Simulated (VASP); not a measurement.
# Ti2SiC2O2 (an interface model) in VASP: single point with r2SCAN+rVV10

Aim: the single point of Ti2SiC2O2 (an interface model) with r2SCAN+rVV10.

All numbers are computed with VASP 6.6.1; they aren't measurements. Logs are shortened: lines on timing, memory, paths and dates and some standing lists are left out, and cuts for length are marked.

## (1) The cell of the first run

The cell holds layers of an interface, 7 atoms: a = 3.046 Å, b = 3.046 Å, c = 22.600 Å, α = 90.00°, β = 90.00°, γ = 120.00°.

## (2) Single point, r2SCAN+rVV10

Contents of POSCAR:

```
Ti2SiC2O2
1.0
    3.0455690309      0.0000000000      0.0000000000
   -1.5227845155      2.6375401498      0.0000000000
    0.0000000000      0.0000000000     22.6000000000
Si C O Ti
1 2 2 2
Direct
    0.3333333333      0.6666666667      0.3227898112
    0.6666666667      0.3333333333      0.3224829201
    0.0000000000      0.0000000000      0.5744665774
    0.6666666667      0.3333333333      0.4777509343
    0.3333333333      0.6666666667      0.6711205689
    0.3333333333      0.6666666667      0.5170244174
    0.6666666667      0.3333333333      0.6320638859
```

Contents of INCAR.step1:

```
SYSTEM = Ti2SiC2O2
PREC = Accurate
ENCUT = 580
ISMEAR = 0
SIGMA = 0.04
LREAL = .FALSE.
LASPH = .TRUE.
NELM = 120
LDIPOL = .TRUE.
IDIPOL = 3
DIPOL = 0.5 0.5 0.503
NBANDS = 33
GGA = PE
ALGO = Normal
EDIFF = 1E-5
LWAVE = .TRUE.
LCHARG = .FALSE.
GGA_COMPAT = .FALSE.
NELMDL = -8
```

Contents of INCAR.step2:

```
SYSTEM = Ti2SiC2O2
PREC = Accurate
ENCUT = 580
EDIFF = 1E-6
ISMEAR = 0
SIGMA = 0.04
LREAL = .FALSE.
LASPH = .TRUE.
NELM = 120
ALGO = Normal
ISIF = 2
LWAVE = .FALSE.
LCHARG = .TRUE.
LDIPOL = .TRUE.
IDIPOL = 3
DIPOL = 0.5 0.5 0.503
METAGGA = R2SCAN
LMIXTAU = .TRUE.
LUSE_VDW = .TRUE.
IVDW_NL = 2
BPARAM = 11.95
CPARAM = 0.0093
LELF = .TRUE.
LVHAR = .TRUE.
LVACPOTAV = .TRUE.
NBANDS = 33
ISTART = 1
GGA_COMPAT = .FALSE.
```

Contents of KPOINTS:

```
regular mesh
0
G
  12 12 1
  0 0 0
```

Potentials or basis: VASP PAW PBE potentials, release 64 (Si, C, O, Ti_sv).

The run is started by

```bash
$ cat potpaw_PBE.64/Si/POTCAR potpaw_PBE.64/C/POTCAR potpaw_PBE.64/O/POTCAR potpaw_PBE.64/Ti_sv/POTCAR > POTCAR
$ cp INCAR.step1 INCAR
$ mpirun -np 1 vasp_std > vasp.out
$ cp INCAR.step2 INCAR
$ mpirun -np 1 vasp_std > vasp.out
```

OUTCAR:

```text
SYSTEM = Ti2SiC2O2
   PREC = Accurate
   ENCUT = 580
   EDIFF = 1E-6
   ISMEAR = 0
   LREAL = .FALSE.
   LASPH = .TRUE.
   NELM = 120
   ISIF = 2
   METAGGA = R2SCAN
   IVDW_NL = 2
   BPARAM = 11.95
   ISTART = 1

 ion  position               nearest neighbor table
   1  0.333  0.667  0.323-   2 1.76   2 1.76   2 1.76
   2  0.667  0.333  0.322-   1 1.76   1 1.76   1 1.76
   3  0.000  0.000  0.574-   6 2.19   6 2.19   6 2.19   7 2.19   7 2.19   7 2.19
   4  0.667  0.333  0.478-   6 1.97   6 1.97   6 1.97
   5  0.333  0.667  0.671-   7 1.97   7 1.97   7 1.97
   6  0.333  0.667  0.517-   4 1.97   4 1.97   4 1.97   3 2.19   3 2.19   3 2.19
   7  0.667  0.333  0.632-   5 1.97   5 1.97   5 1.97   3 2.19   3 2.19   3 2.19

  LATTYP: Found a hexagonal cell.
 ALAT       =     3.0455690309
 C/A-ratio  =     7.4206165648

  Lattice vectors:

 A1 = (   3.0455690309,   0.0000000000,   0.0000000000)
 A2 = (  -1.5227845155,   2.6375401498,   0.0000000000)
 A3 = (   0.0000000000,   0.0000000000,  22.6000000000)

Analysis of symmetry for initial positions (statically):
=====================================================================
 Subroutine PRICEL returns:
 Original cell was already a primitive cell.

 Routine SETGRP: Setting up the symmetry group for a
 hexagonal supercell.

 Subroutine GETGRP returns: Found  6 space group operations
 (whereof  6 operations were pure point group operations)
 out of a pool of 24 trial point group operations.

The static configuration has the point symmetry C_3v.

Analysis of symmetry for dynamics (positions and initial velocities):
=====================================================================
 Subroutine PRICEL returns:
 Original cell was already a primitive cell.

 Routine SETGRP: Setting up the symmetry group for a
 hexagonal supercell.

 Subroutine GETGRP returns: Found  6 space group operations
 (whereof  6 operations were pure point group operations)
 out of a pool of 24 trial point group operations.

The dynamic configuration has the point symmetry C_3v.

 Subroutine INISYM returns: Found  6 space group operations
 (whereof  6 operations are pure point group operations),
 and found     1 'primitive' translations

----------------------------------------------------------------------------------------

                                     Primitive cell

  volume of cell :     181.5415
[... 101 lines left out ...]
   POTIM  = 0.5000    time-step for ionic-motion
   TEBEG  =    0.0;   TEEND  =   0.0 temperature during run
   PSTRESS=    0.0 pullay stress
   NELECT =      48.0000    total number of electrons
   NUPDOWN=      -1.0000    fix difference up-down
   EMIN   =  10.00;   EMAX   =-10.00  energy-range for DOS
   EFERMI =   0.00;   METHOD = LEGACY
   ISMEAR =     0;   SIGMA  =   0.04  broadening in eV -4-tet -1-fermi 0-gaus
   EFERMI_NEDOS =   21; number of points for ismear=-14 and -15
   IALGO  =     38    algorithm
   IMIX   =      4    mixing-type and parameters
     AMIX     =   0.40;   BMIX     =  1.00
     AMIX_MAG =   1.60;   BMIX_MAG =  1.00
  volume/ion in A,a.u.               =      25.93       175.01
  Fermi-wavevector in a.u.,A,eV,Ry     =   1.050743  1.985617 15.021666  1.104061
  Thomas-Fermi vector in A             =   2.185759
   LORBIT       =      0    0 simple, 1 ext, 2 COOP (PROOUT), +10 PAW based schemes
   METAGGA = R2SCAN    functional components
   LHFCALC =     F    Hartree Fock is set to
   AEXX    =    0.0000 exact exchange contribution
   IVDW_NL    =     2    kernel type
   BPARAM     =11.9500
   IVDW    =     0    specifies the selected vdW correction
   LEPSILON=     F    determine dielectric tensor
   LRPA    =     F    only Hartree local field effects (RPA)
 non-spin polarized calculation
 Gauss-broadening in eV      SIGMA  =   0.04
  energy-cutoff  :      580.00
  volume of cell :      181.54
 maximum number of plane-waves:      5820
 NGX is ok and might be reduce to    24
   NGX = 11   NGY = 11   NGZ = 89

 dipolmoment           0.000000      0.000000     -0.005436 electrons x Angstroem

 number of electron      48.0000001 magnetization

 dipolmoment           0.000000      0.000000      0.006878 electrons x Angstroem

 Free energy of the ion-electron system (eV)
  ---------------------------------------------------
  ext. energy  EPLUGINS =         0.00000000
  ---------------------------------------------------
  free energy    TOTEN  =       -75.98650260 eV

  energy without entropy =      -75.98595113  energy(sigma->0) =      -75.98622686

 E-fermi :   0.0826     XC(G=0):  -5.7020

 val. band max:        0.0615481634   @ k =   0.3333   0.3333   0.0000
 cond. band min:       0.1141329147   @ k =   0.5000   0.0000   0.0000
 fundamental gap:      0.0525847513
 Fermi energy:         0.0826242172

 k-point     1 :       0.0000    0.0000    0.0000
  band No.  band energies     occupation
      1     -60.5627      2.00000
      2     -60.5351      2.00000
      3     -35.8709      2.00000
      4     -35.6723      2.00000
      5     -35.5657      2.00000
      6     -35.5657      2.00000
[... 673 lines left out ...]
     32       3.7742      0.00000
     33       3.7793      0.00000

------------------------ aborting loop because EDIFF is reached ----------------------------------------

  FORCE on cell =-STRESS in cart. coord.  units (eV):
  Direction    XX          YY          ZZ          XY          YZ          ZX
  --------------------------------------------------------------------------------------
  -------------------------------------------------------------------------------------
  Total       -0.3773487     -0.3773487      0.0918858      0.0000000     -0.0000000      0.0000000
  in kB       -3.3302545     -3.3302545      0.8109295      0.0000000     -0.0000000      0.0000000
  external PRESSURE =      -1.9498598 kB  Pullay stress =       0.0000000 kB

 VOLUME and BASIS-vectors are now :
 -----------------------------------------------------------------------------
  energy-cutoff  :      580.00
  volume of cell :      181.54
      direct lattice vectors                 reciprocal lattice vectors
     3.045569031  0.000000000  0.000000000     0.328345866  0.189570574  0.000000000
    -1.522784515  2.637540150  0.000000000     0.000000000  0.379141148  0.000000000
     0.000000000  0.000000000 22.600000000     0.000000000  0.000000000  0.044247788

 POSITION                                       TOTAL-FORCE (eV/Angst)
 -----------------------------------------------------------------------------------
     -0.00000      1.75836      7.29505        -0.000000      0.000000     -0.000086
      1.52278      0.87918      7.28811         0.000000     -0.000000      0.000128
      0.00000      0.00000     12.98294        -0.000000      0.000000      0.000370
      1.52278      0.87918     10.79717        -0.000000      0.000000     -0.085686
     -0.00000      1.75836     15.16732         0.000000      0.000000      0.085630
     -0.00000      1.75836     11.68475         0.000000     -0.000000      0.045808
      1.52278      0.87918     14.28464         0.000000     -0.000000     -0.046165
 -----------------------------------------------------------------------------------
    total drift:                                0.000000     -0.000000      0.006714

  FREE ENERGIE OF THE ION-ELECTRON SYSTEM (eV)
  ---------------------------------------------------
  free  energy   TOTEN  =       -75.9865026016 eV

  energy  without entropy=      -75.9859511260  energy(sigma->0) =      -75.98622686

 vacuum level on the upper side and lower side of the slab         5.439         5.265
```

It took 25 min on 1 thread of Intel Xeon 8259CL, shared host; peak memory 0.8 GiB.

Results:

| Property | Result |
| --- | --- |
| Free energy | -75.9865 eV |
| Largest force | 0.086 eV/Å |
| Band gap on the k mesh | 0.05 eV (least direct gap 0.80 eV) |

Forces on the atoms (eV/Å):
```
Si   0.000  0.000  0.000
C    0.000  0.000  0.000
C    0.000  0.000  0.000
O    0.000  0.000 -0.086
O    0.000  0.000  0.086
Ti   0.000  0.000  0.046
Ti   0.000  0.000 -0.046
```

Caveat: the PAW data sets were made with another functional, which shifts forces and pressure a little.
